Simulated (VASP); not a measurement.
# SnPbO2 (P2_1/m) in VASP: single point with PBE

Aim: the single point of SnPbO2 with PBE.

All numbers are computed with VASP 6.6.1; they aren't measurements. Logs are shortened: lines on timing, memory, paths and dates and some standing lists are left out, and cuts for length are marked.

## 1. The cell of the first run

The structure is monoclinic, space group P2_1/m (No. 11). Conventional cell: a = 5.709 Å, b = 4.630 Å, c = 6.202 Å, α = 90.00°, β = 97.18°, γ = 90.00°. Sn (site symmetry m) has 4 O at 2.12 to 2.41 Å within 2.8 Å. Pb (site symmetry m) has 4 O at 2.32 to 2.47 Å within 3.1 Å. O (site symmetry m) has 1 Sn at 2.12 Å and 3 Pb at 2.32 to 2.47 Å within 2.8 Å. Within 2.8 Å of O (site symmetry m) lie 3 Sn at 2.12 to 2.41 Å and 1 Pb at 2.38 Å.

## 2. Single point, PBE

INCAR reads:

```
SYSTEM = SnPbO2
PREC     = Accurate       ! precision mode
ENCUT    = 520            ! plane-wave cutoff, eV
EDIFF    = 1E-6           ! SCF threshold, eV
ISMEAR   = 0              ! smearing method
SIGMA    = 0.15           ! smearing width, eV
LREAL    = .FALSE.        ! projectors in reciprocal space
LASPH    = .TRUE.         ! aspherical terms in the spheres
NELM     = 100            ! most SCF steps
ALGO     = Normal         ! electronic algorithm
ISIF     = 2              ! what is computed and relaxed
LWAVE    = .FALSE.        ! write WAVECAR
LCHARG   = .TRUE.         ! write CHGCAR
GGA      = PE             ! functional
LELF     = .TRUE.         ! ELF
LVHAR    = .TRUE.       
NBANDS   = 50             ! bands
```

KPOINTS reads:

```
Automatic mesh
0
G
  2 3 2
  0 0 0
```

POSCAR reads:

```
SnPbO2
1.0
    5.6980337916      0.0000000000     -0.3593613909
    0.0000000000      4.6303472533      0.0000000000
   -0.3859807532      0.0000000000      6.1901240649
Sn Pb O
2 2 4
Direct
    1.0030966656      0.2500000000      0.2097997484
   -0.0030966656      0.7500000000      0.7902002516
    0.4574465475      0.2500000000      0.7697369260
    0.5425534525      0.7500000000      0.2302630740
    0.6306426658      0.2500000000      0.1284024741
    0.0742008519      0.2500000000      0.8829257367
    0.9257991481      0.7500000000      0.1170742633
    0.3693573342      0.7500000000      0.8715975259
```

Potentials or basis: VASP PAW PBE potentials, release 64 (Sn_d, Pb_d, O).

Launch:

```bash
cat potpaw_PBE.64/Sn_d/POTCAR potpaw_PBE.64/Pb_d/POTCAR potpaw_PBE.64/O/POTCAR > POTCAR
mpirun -np 1 vasp_std > vasp.out
```

OUTCAR:

```text
SYSTEM = SnPbO2
   PREC = Accurate
   ENCUT = 520
   EDIFF = 1E-6
   ISMEAR = 0
   LREAL = .FALSE.
   LASPH = .TRUE.
   NELM = 100
   ISIF = 2
   GGA = PE

 ion  position               nearest neighbor table
   1  0.003  0.250  0.210-   6 2.12   5 2.12   7 2.41   7 2.41   2 3.48   2 3.48   4 3.52   4 3.52
                             4 3.84   4 3.84   3 3.88
   2  0.997  0.750  0.790-   7 2.12   8 2.12   6 2.41   6 2.41   1 3.48   1 3.48   3 3.52   3 3.52
                             3 3.84   3 3.84   4 3.88
   3  0.457  0.250  0.770-   5 2.32   6 2.38   8 2.47   8 2.47   2 3.52   2 3.52   4 3.66   4 3.66
                             2 3.84   2 3.84   1 3.88
   4  0.543  0.750  0.230-   8 2.32   7 2.38   5 2.47   5 2.47   1 3.52   1 3.52   3 3.66   3 3.66
                             1 3.84   1 3.84   2 3.88
   5  0.631  0.250  0.128-   1 2.12   3 2.32   4 2.47   4 2.47
   6  0.074  0.250  0.883-   1 2.12   3 2.38   2 2.41   2 2.41
   7  0.926  0.750  0.117-   2 2.12   4 2.38   1 2.41   1 2.41
   8  0.369  0.750  0.872-   2 2.12   4 2.32   3 2.47   3 2.47

  LATTYP: Found a simple monoclinic cell.
 ALAT       =     5.7093545782
 B/A-ratio  =     0.8110106300
 C/A-ratio  =     1.0863130118
 COS(beta)  =    -0.1249305714

  Lattice vectors:

 A1 = (   5.6980337916,   0.0000000000,  -0.3593613909)
 A2 = (   0.0000000000,   4.6303472533,   0.0000000000)
 A3 = (  -0.3859807532,   0.0000000000,   6.1901240649)

Analysis of symmetry for initial positions (statically):
=====================================================================
 Subroutine PRICEL returns:
 Original cell was already a primitive cell.

 Routine SETGRP: Setting up the symmetry group for a
 simple monoclinic supercell.

 Subroutine GETGRP returns: Found  4 space group operations
 (whereof  2 operations were pure point group operations)
 out of a pool of  4 trial point group operations.

The static configuration has the point symmetry S_2 .
 The point group associated with its full space group is C_2h.

Analysis of symmetry for dynamics (positions and initial velocities):
=====================================================================
 Subroutine PRICEL returns:
 Original cell was already a primitive cell.

 Routine SETGRP: Setting up the symmetry group for a
 simple monoclinic supercell.

 Subroutine GETGRP returns: Found  4 space group operations
 (whereof  2 operations were pure point group operations)
 out of a pool of  4 trial point group operations.

The dynamic configuration has the point symmetry S_2 .
 The point group associated with its full space group is C_2h.

 Subroutine INISYM returns: Found  4 space group operations
 (whereof  2 operations are pure point group operations),
 and found     1 'primitive' translations

----------------------------------------------------------------------------------------

                                     Primitive cell

  volume of cell :     162.6772

  direct lattice vectors                    reciprocal lattice vectors
     5.698033792  0.000000000 -0.359361391     0.176192016  0.000000000  0.010986327
     0.000000000  4.630347253  0.000000000     0.000000000  0.215966524  0.000000000
    -0.385980753  0.000000000  6.190124065     0.010228649  0.000000000  0.162185451

  length of vectors
     5.709354578  4.630347253  6.202146167     0.176534206  0.215966524  0.162507679

  position of ions in fractional coordinates (direct lattice)
     0.003096666  0.250000000  0.209799748
     0.996903334  0.750000000  0.790200252
     0.457446547  0.250000000  0.769736926
     0.542553453  0.750000000  0.230263074
     0.630642666  0.250000000  0.128402474
     0.074200852  0.250000000  0.882925737
     0.925799148  0.750000000  0.117074263
     0.369357334  0.750000000  0.871597526

  ion indices of the primitive-cell ions
   primitive index   ion index
                 1           1
                 2           2
                 3           3
                 4           4
                 5           5
                 6           6
                 7           7
                 8           8

----------------------------------------------------------------------------------------

 KPOINTS: Automatic mesh

Automatic generation of k-mesh.
 Grid dimensions read from file:
 generate k-points for:    2    3    2

 Generating k-lattice:

  Cartesian coordinates                     Fractional coordinates (reciprocal lattice)
     0.088096008  0.000000000  0.005493163     0.500000000  0.000000000  0.000000000
     0.000000000  0.071988841  0.000000000     0.000000000  0.333333333  0.000000000
     0.005114325  0.000000000  0.081092725     0.000000000  0.000000000  0.500000000

  Length of vectors
     0.088267103  0.071988841  0.081253839

  Shift w.r.t. Gamma in fractional coordinates (k-lattice)
     0.000000000  0.000000000  0.000000000

 Subroutine IBZKPT returns following result:
 ===========================================

 Found      8 irreducible k-points:

 Following reciprocal coordinates:
            Coordinates               Weight
  0.000000  0.000000  0.000000      1.000000
  0.500000  0.000000  0.000000      1.000000
  0.000000  0.333333  0.000000      2.000000
  0.500000  0.333333  0.000000      2.000000
  0.000000  0.000000  0.500000      1.000000
  0.500000  0.000000  0.500000      1.000000
  0.000000  0.333333  0.500000      2.000000
  0.500000  0.333333  0.500000      2.000000
   k-points           NKPTS =      8   k-points in BZ     NKDIM =      8   number of bands    NBANDS=     50
   number of dos      NEDOS =    301   number of ions     NIONS =      8
   total plane-waves  NPLWV =  72576
   dimension x,y,z NGX =    42 NGY =   36 NGZ =   48
   dimension x,y,z NGXF=    84 NGYF=   72 NGZF=   96
   ions per type =               2   2   4
   NGX,Y,Z   is equivalent  to a cutoff of  12.23, 12.93, 12.87 a.u.
   NGXF,Y,Z  is equivalent  to a cutoff of  24.46, 25.85, 25.73 a.u.
 SYSTEM =  SnPbO2
   PREC   = accura    normal or accurate (medium, high low for compatibility)
   ISTART =      0    job   : 0-new  1-cont  2-samecut
   ICHARG =      2    charge: 1-file 2-atom 10-const
   ISPIN  =      1    spin polarized calculation?
   LNONCOLLINEAR =      F non collinear calculations
   LSORBIT =      F    spin-orbit coupling
   LASPH  =      T    aspherical Exc in radial PAW
   ENCUT  =  520.0 eV  38.22 Ry    6.18 a.u.  10.62  8.61 11.53*2*pi/ulx,y,z
   NELM   =    100;   NELMIN=  2; NELMDL= -5     # of ELM steps
   EDIFF  = 0.1E-05   stopping-criterion for ELM
   LREAL  =      F    real-space projection
   EDIFFG = 0.1E-04   stopping-criterion for IOM
   NSW    =      0    number of steps for IOM
   IBRION =     -1    ionic relax: 0-MD 1-quasi-New 2-CG
   NFREE  =      0    steps in history (QN), initial steepest desc. (CG)
   ISIF   =      2    stress and relaxation
   ISYM   =      2    0-nonsym 1-usesym 2-fastsym
   POTIM  = 0.5000    time-step for ionic-motion
   TEBEG  =    0.0;   TEEND  =   0.0 temperature during run
   PSTRESS=    0.0 pullay stress
   NELECT =      80.0000    total number of electrons
   NUPDOWN=      -1.0000    fix difference up-down
   EMIN   =  10.00;   EMAX   =-10.00  energy-range for DOS
   EFERMI =   0.00;   METHOD = LEGACY
   ISMEAR =     0;   SIGMA  =   0.15  broadening in eV -4-tet -1-fermi 0-gaus
   EFERMI_NEDOS =   21; number of points for ismear=-14 and -15
   IALGO  =     38    algorithm
   IMIX   =      4    mixing-type and parameters
     AMIX     =   0.40;   BMIX     =  1.00
     AMIX_MAG =   1.60;   BMIX_MAG =  1.00
  volume/ion in A,a.u.               =      20.33       137.22
  Fermi-wavevector in a.u.,A,eV,Ry     =   1.292199  2.441901 22.718698  1.669777
  Thomas-Fermi vector in A             =   2.423921
   LORBIT       =      0    0 simple, 1 ext, 2 COOP (PROOUT), +10 PAW based schemes
   GGA     = PE    functional components
   LHFCALC =     F    Hartree Fock is set to
   AEXX    =    0.0000 exact exchange contribution
   IVDW    =     0    specifies the selected vdW correction
   LEPSILON=     F    determine dielectric tensor
   LRPA    =     F    only Hartree local field effects (RPA)
 non-spin polarized calculation
 Gauss-broadening in eV      SIGMA  =   0.15
  energy-cutoff  :      520.00
  volume of cell :      162.68
 maximum number of plane-waves:      4406
   NGX = 21   NGY = 17   NGZ = 23

 number of electron      79.9999992 magnetization

 Free energy of the ion-electron system (eV)
  ---------------------------------------------------
  ext. energy  EPLUGINS =         0.00000000
  ---------------------------------------------------
  free energy    TOTEN  =       -44.12881832 eV

  energy without entropy =      -44.12881832  energy(sigma->0) =      -44.12881832

 E-fermi :   5.2985     XC(G=0):  -9.5914

 val. band max:        4.6520225322   @ k =   0.0000   0.0000   0.0000
 cond. band min:       6.2905212804   @ k =   0.5000   0.3333   0.5000
 fundamental gap:      1.6384987482
 Fermi energy:         5.2985402427

 k-point     1 :       0.0000    0.0000    0.0000
  band No.  band energies     occupation
      1     -15.9802      2.00000
      2     -15.9094      2.00000
      3     -15.7943      2.00000
      4     -15.7031      2.00000
      5     -15.6841      2.00000
      6     -15.6719      2.00000
[... 42 lines left out ...]
     49      11.7311      0.00000
     50      11.9390      0.00000

 k-point     2 :       0.5000    0.0000    0.0000
  band No.  band energies     occupation
      1     -15.9794      2.00000
      2     -15.8993      2.00000
      3     -15.7942      2.00000
      4     -15.7028      2.00000
      5     -15.6836      2.00000
      6     -15.6716      2.00000
[... 42 lines left out ...]
     49      10.3166      0.00000
     50      11.0517      0.00000

 k-point     3 :       0.0000    0.3333    0.0000
  band No.  band energies     occupation
      1     -15.9015      2.00000
      2     -15.8816      2.00000
      3     -15.8021      2.00000
      4     -15.7222      2.00000
      5     -15.6927      2.00000
      6     -15.6837      2.00000
[... 254 lines left out ...]
     49      11.1713      0.00000
     50      11.6699      0.00000

 k-point     8 :       0.5000    0.3333    0.5000
  band No.  band energies     occupation
      1     -15.9021      2.00000
      2     -15.8752      2.00000
      3     -15.7990      2.00000
      4     -15.7209      2.00000
      5     -15.6921      2.00000
      6     -15.6853      2.00000
[... 42 lines left out ...]
     49      11.6785      0.00000
     50      11.7241      0.00000

------------------------ aborting loop because EDIFF is reached ----------------------------------------

  FORCE on cell =-STRESS in cart. coord.  units (eV):
  Direction    XX          YY          ZZ          XY          YZ          ZX
  --------------------------------------------------------------------------------------
  -------------------------------------------------------------------------------------
  Total        0.1375577     -0.1927234      0.0545406      0.0000000      0.0000000     -0.1641469
  in kB        1.3547797     -1.8980966      0.5371604      0.0000000      0.0000000     -1.6166526
  external PRESSURE =      -0.0020521 kB  Pullay stress =       0.0000000 kB

 VOLUME and BASIS-vectors are now :
 -----------------------------------------------------------------------------
  energy-cutoff  :      520.00
  volume of cell :      162.68
      direct lattice vectors                 reciprocal lattice vectors
     5.698033792  0.000000000 -0.359361391     0.176192016  0.000000000  0.010986327
     0.000000000  4.630347253  0.000000000     0.000000000  0.215966524  0.000000000
    -0.385980753  0.000000000  6.190124065     0.010228649  0.000000000  0.162185451

 POSITION                                       TOTAL-FORCE (eV/Angst)
 -----------------------------------------------------------------------------------
     -0.06333      1.15759      1.29757         0.023416     -0.000000      0.039838
      5.37539      3.47276      4.53319        -0.023416      0.000000     -0.039838
      2.30944      1.15759      4.60038        -0.055656     -0.000000      0.040621
      3.00261      3.47276      1.23038         0.055656      0.000000     -0.040621
      3.54386      1.15759      0.56820        -0.037013      0.000000     -0.038734
      0.08201      1.15759      5.43875         0.025822      0.000000     -0.072772
      5.23005      3.47276      0.39201        -0.025822     -0.000000      0.072772
      1.76819      3.47276      5.26256         0.037013      0.000000      0.038734
 -----------------------------------------------------------------------------------
    total drift:                                0.000000     -0.000000     -0.000000

  FREE ENERGIE OF THE ION-ELECTRON SYSTEM (eV)
  ---------------------------------------------------
  free  energy   TOTEN  =       -44.1288183230 eV

  energy  without entropy=      -44.1288183230  energy(sigma->0) =      -44.12881832
```

Wall time 3 min (1 thread of AMD EPYC 7R13, shared host); peak memory 0.25 GiB.

What came out:

| Quantity | Value |
| --- | --- |
| Free energy | -44.1288 eV |
| Pressure | 0.0 GPa |
| Largest force | 0.077 eV/Å |
| Band gap on the k mesh | 1.64 eV, indirect (least direct gap 1.86 eV) |

Forces in eV/Å, atoms in the order of the input:
```
Sn   0.023  0.000  0.040
Sn  -0.023  0.000 -0.040
Pb  -0.056  0.000  0.041
Pb   0.056  0.000 -0.041
O   -0.037  0.000 -0.039
O    0.026  0.000 -0.073
O   -0.026  0.000  0.073
O    0.037  0.000  0.039
```

Caveat: the k points lie up to 0.55 Å⁻¹ apart; spin-orbit coupling is left out, which moves the levels of the heavy elements. A k mesh can miss the band edges.
